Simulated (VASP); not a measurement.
# SnTe (Imm2) in VASP: single point with HSE06

Aim: the single point of SnTe with HSE06.

Everything below comes from runs of VASP 6.6.1. Logs are shortened: lines on timing, memory, paths and dates and some standing lists are left out, and cuts for length are marked.

## 1. The cell of the first run

Symmetry: Imm2, No. 44, orthorhombic system. Conventional cell: a = 5.057 Å, b = 5.080 Å, c = 7.168 Å, α = 90.00°, β = 90.00°, γ = 90.00°. Within 4.1 Å of Sn (site symmetry mm2) lie 4 Te at 3.10 to 3.11 Å. Te (site symmetry mm2) has 4 Sn at 3.10 to 3.11 Å within 4.1 Å.

## 2. Single point, HSE06 (shear xy strain -0.5%)

POSCAR reads:

```
SnTe
1.0
   -0.0084223624      3.5839840077      3.5839840077
    3.5839840077     -0.0084223624      3.5839840077
    3.5755616453      3.5755616453      0.0000000000
Sn Te
1 1
Direct
   -0.0004083112     -0.0004083112      0.0004083112
    0.2504083112      0.2504083112      0.2495916888
```

INCAR.step1 reads:

```
SYSTEM = SnTe
PREC = Accurate ; ENCUT = 520
EDIFF = 1E-5 ; ISMEAR = -1
SIGMA = 0.02 ; LREAL = .FALSE.
LASPH = .TRUE. ; NELM = 60
ALGO = Normal ; ISIF = 2
LWAVE = .TRUE. ; LCHARG = .FALSE.
GGA = PE ; NBANDS = 17
```

INCAR.step2 reads:

```
SYSTEM = SnTe
PREC = Accurate ; ENCUT = 520
EDIFF = 1E-6 ; ISMEAR = -1
SIGMA = 0.02 ; LREAL = .FALSE.
LASPH = .TRUE. ; NELM = 60
ALGO = Normal ; ISIF = 2
LWAVE = .FALSE. ; LCHARG = .FALSE.
GGA = PE ; LHFCALC = .TRUE.
HFSCREEN = 0.2079 ; PRECFOCK = Normal
ISTART = 1 ; NBANDS = 17
```

KPOINTS reads:

```
regular mesh
0
G
  4 4 4
  0 0 0
```

Potentials or basis: VASP PAW PBE potentials, release 64 (Sn_d, Te).

Launch:

```
$ cat potpaw_PBE.64/Sn_d/POTCAR potpaw_PBE.64/Te/POTCAR > POTCAR
$ cp INCAR.step1 INCAR
$ mpirun -np 1 vasp_std > vasp.out
$ cp INCAR.step2 INCAR
$ mpirun -np 1 vasp_std > vasp.out
```

OUTCAR:

```text
SYSTEM = SnTe
   PREC = Accurate
   ENCUT = 520
   EDIFF = 1E-6
   ISMEAR = -1
   LREAL = .FALSE.
   LASPH = .TRUE.
   NELM = 60
   ISIF = 2
   GGA = PE
   LHFCALC = .TRUE.
   HFSCREEN = 0.2079
   PRECFOCK = Normal
   ISTART = 1

 ion  position               nearest neighbor table
   1  1.000  1.000  0.000-   2 3.10   2 3.10   2 3.11   2 3.11
   2  0.250  0.250  0.250-   1 3.10   1 3.10   1 3.11   1 3.11

  LATTYP: Found a body centered orthorhombic cell.
 ALAT       =     5.0566077719
 B/A-ratio  =     1.0047110710
 C/A-ratio  =     1.4175447926

  Lattice vectors:

 A1 = (   0.0084223624,  -3.5839840077,  -3.5839840077)
 A2 = (  -0.0084223624,   3.5839840077,  -3.5839840077)
 A3 = (   3.5839840077,  -0.0084223624,   3.5839840077)

Analysis of symmetry for initial positions (statically):
=====================================================================
 Subroutine PRICEL returns:
 Original cell was already a primitive cell.

 Routine SETGRP: Setting up the symmetry group for a
 body centered orthorhombic supercell.

 Subroutine GETGRP returns: Found  4 space group operations
 (whereof  4 operations were pure point group operations)
 out of a pool of  8 trial point group operations.

The static configuration has the point symmetry C_2v.

Analysis of symmetry for dynamics (positions and initial velocities):
=====================================================================
 Subroutine PRICEL returns:
 Original cell was already a primitive cell.

 Routine SETGRP: Setting up the symmetry group for a
 body centered orthorhombic supercell.

 Subroutine GETGRP returns: Found  4 space group operations
 (whereof  4 operations were pure point group operations)
 out of a pool of  8 trial point group operations.

The dynamic configuration has the point symmetry C_2v.

 Subroutine INISYM returns: Found  4 space group operations
 (whereof  4 operations are pure point group operations),
 and found     1 'primitive' translations

----------------------------------------------------------------------------------------

                                     Primitive cell

  volume of cell :      92.0716

  direct lattice vectors                    reciprocal lattice vectors
[... 82 lines left out ...]
   EDIFFG = 0.1E-04   stopping-criterion for IOM
   NSW    =      0    number of steps for IOM
   IBRION =     -1    ionic relax: 0-MD 1-quasi-New 2-CG
   NFREE  =      0    steps in history (QN), initial steepest desc. (CG)
   ISIF   =      2    stress and relaxation
   ISYM   =      3    0-nonsym 1-usesym 2-fastsym
   POTIM  = 0.5000    time-step for ionic-motion
   TEBEG  =    0.0;   TEEND  =   0.0 temperature during run
   PSTRESS=    0.0 pullay stress
   NELECT =      20.0000    total number of electrons
   NUPDOWN=      -1.0000    fix difference up-down
   EMIN   =  10.00;   EMAX   =-10.00  energy-range for DOS
   EFERMI =   0.00;   METHOD = LEGACY
   ISMEAR =    -1;   SIGMA  =   0.02  broadening in eV -4-tet -1-fermi 0-gaus
   EFERMI_NEDOS =   21; number of points for ismear=-14 and -15
   IALGO  =     38    algorithm
   IMIX   =      1    mixing-type and parameters
     AMIX     =   0.40;   BMIX     =  1.00
     AMIX_MAG =   1.60;   BMIX_MAG =  1.00
  volume/ion in A,a.u.               =      46.04       310.66
  Fermi-wavevector in a.u.,A,eV,Ry     =   0.984108  1.859695 13.176823  0.968469
  Thomas-Fermi vector in A             =   2.115316
   LORBIT       =      0    0 simple, 1 ext, 2 COOP (PROOUT), +10 PAW based schemes
   GGA     = PE    functional components
   LHFCALC =     T    Hartree Fock is set to
   PRECFOCK=normal    Normal, Fast or Accurate (Low or Medium for compatibility)
   ENCUT4O =  -1.0   cutoff for four orbital integrals eV
   NKREDX  =     1    reduce k-point grid by
   NKREDY  =     1    reduce k-point grid by
   NKREDZ  =     1    reduce k-point grid by
   AEXX    =    0.2500 exact exchange contribution
   HFSCREEN=    0.2079 screening length (either q_TF or 0.3 A-1)
   HFSCREENC=   0.2079 screening length for correlation (either q_TF or 0.3 A-1)
   ENCUTFOCK=  -1.0 apply spherical cutoff to Coloumb kernel
   IVDW    =     0    specifies the selected vdW correction
   LEPSILON=     F    determine dielectric tensor
   LRPA    =     F    only Hartree local field effects (RPA)
 non-spin polarized calculation
  energy-cutoff  :      520.00
  volume of cell :       92.07
 maximum number of plane-waves:      2494
 NGX is ok and might be reduce to    40

 number of electron      20.0000005 magnetization

 Free energy of the ion-electron system (eV)
  ---------------------------------------------------
  ext. energy  EPLUGINS =         0.00000000
  ---------------------------------------------------
  free energy    TOTEN  =        -8.44683793 eV

  energy without entropy =       -8.44680761  energy(sigma->0) =       -8.44682277

 E-fermi :   3.4014     XC(G=0):  -6.3610

 val. band max:        3.2491281990   @ k =  -0.2500   0.2500   0.5000
 cond. band min:       3.5397946062   @ k =   0.5000   0.0000   0.5000
 fundamental gap:      0.2906664072
 Fermi energy:         3.4014246915

 k-point     1 :       0.0000    0.0000    0.0000
  band No.  band energies     occupation
      1     -20.9473      2.00000
      2     -20.9472      2.00000
      3     -20.9471      2.00000
      4     -20.9345      2.00000
      5     -20.9345      2.00000
      6      -9.7012      2.00000
[... 337 lines left out ...]
      4     -20.9351      2.00000
      5     -20.9341      2.00000
      6      -8.7784      2.00000
[... 9 lines left out ...]
     16      11.7503      0.00000
     17      11.7681      0.00000

------------------------ aborting loop because EDIFF is reached ----------------------------------------

  FORCE on cell =-STRESS in cart. coord.  units (eV):
  Direction    XX          YY          ZZ          XY          YZ          ZX
  --------------------------------------------------------------------------------------
  -------------------------------------------------------------------------------------
  Total       -0.0882397     -0.0882397     -0.0886626     -0.0269491      0.0000000      0.0000000
  in kB       -1.5354957     -1.5354957     -1.5428550     -0.4689534      0.0000000      0.0000000
  external PRESSURE =      -1.5379488 kB  Pullay stress =       0.0000000 kB

 VOLUME and BASIS-vectors are now :
 -----------------------------------------------------------------------------
  energy-cutoff  :      520.00
  volume of cell :       92.07
      direct lattice vectors                 reciprocal lattice vectors
    -0.008422362  3.583984008  3.583984008    -0.139182472  0.139182472  0.139509551
     3.583984008 -0.008422362  3.583984008     0.139182472 -0.139182472  0.139509551
     3.575561645  3.575561645  0.000000000     0.139838171  0.139838171 -0.139509551

 POSITION                                       TOTAL-FORCE (eV/Angst)
 -----------------------------------------------------------------------------------
      3.57556      3.57556      7.16504        -0.000000     -0.000000      0.000436
      1.78778      1.78778      1.79492         0.000000      0.000000     -0.000436
 -----------------------------------------------------------------------------------
    total drift:                               -0.000000     -0.000000      0.000084

  FREE ENERGIE OF THE ION-ELECTRON SYSTEM (eV)
  ---------------------------------------------------
  free  energy   TOTEN  =        -8.4468379259 eV

  energy  without entropy=       -8.4468076081  energy(sigma->0) =       -8.44682277
```

OUTCAR.step1:

```text
SYSTEM = SnTe
   PREC = Accurate
   ENCUT = 520
   EDIFF = 1E-5
   ISMEAR = -1
   LREAL = .FALSE.
[... 575 lines left out ...]
      3.57556      3.57556      7.16504         0.000000      0.000000     -0.000274
      1.78778      1.78778      1.79492        -0.000000     -0.000000      0.000274
 -----------------------------------------------------------------------------------
    total drift:                                0.000000      0.000000      0.000085

  FREE ENERGIE OF THE ION-ELECTRON SYSTEM (eV)
  ---------------------------------------------------
  free  energy   TOTEN  =        -7.0741856881 eV

  energy  without entropy=       -7.0710033025  energy(sigma->0) =       -7.07259450
```

OSZICAR.step1:

```text
N       E                     dE             d eps       ncg     rms          rms(c)
DAV:   1     0.121011391778E+03    0.12101E+03   -0.90754E+03   612   0.118E+03
DAV:   2     0.495818421545E+01   -0.11605E+03   -0.11314E+03   652   0.286E+02
DAV:   3    -0.683258673850E+01   -0.11791E+02   -0.11726E+02   766   0.903E+01
DAV:   4    -0.719343139275E+01   -0.36084E+00   -0.36064E+00   709   0.166E+01
DAV:   5    -0.720956403643E+01   -0.16133E-01   -0.16132E-01   874   0.326E+00    0.457E+00
DAV:   6    -0.707379425842E+01    0.13577E+00   -0.34539E-01   797   0.273E+00    0.306E+00
DAV:   7    -0.707343939406E+01    0.35486E-03   -0.69693E-02   666   0.102E+00    0.127E+00
DAV:   8    -0.707545460066E+01   -0.20152E-02   -0.23993E-02   777   0.848E-01    0.296E-01
DAV:   9    -0.707393083139E+01    0.15238E-02   -0.12176E-02   768   0.557E-01    0.124E-01
DAV:  10    -0.707402329448E+01   -0.92463E-04   -0.16812E-03   689   0.215E-01    0.114E-01
DAV:  11    -0.707420771693E+01   -0.18442E-03   -0.30983E-04   676   0.786E-02    0.327E-02
DAV:  12    -0.707418241040E+01    0.25307E-04   -0.15380E-04   664   0.416E-02    0.131E-02
DAV:  13    -0.707418568807E+01   -0.32777E-05   -0.12284E-05   620   0.178E-02
   1 F= -.70741857E+01 E0= -.70725945E+01  d E =-.318239E-02
```

Wall time 49 min (1 thread of Intel Xeon 8259CL, shared host); peak memory 0.38 GiB.

What came out:

| Item | Value |
| --- | --- |
| Free energy | -8.4468 eV |
| Pressure | -0.2 GPa |
| Band gap on the k mesh | 0.29 eV (least direct gap 1.12 eV) |

Caveat: the cell differs from its parent crystal (shear xy strain -0.5%); the structure was generated, so it needn't be the stable form of SnTe; the PAW data sets were made with another functional, which shifts forces and pressure a little; spin-orbit coupling is left out, which moves the levels of the heavy elements. A k mesh can miss the band edges.
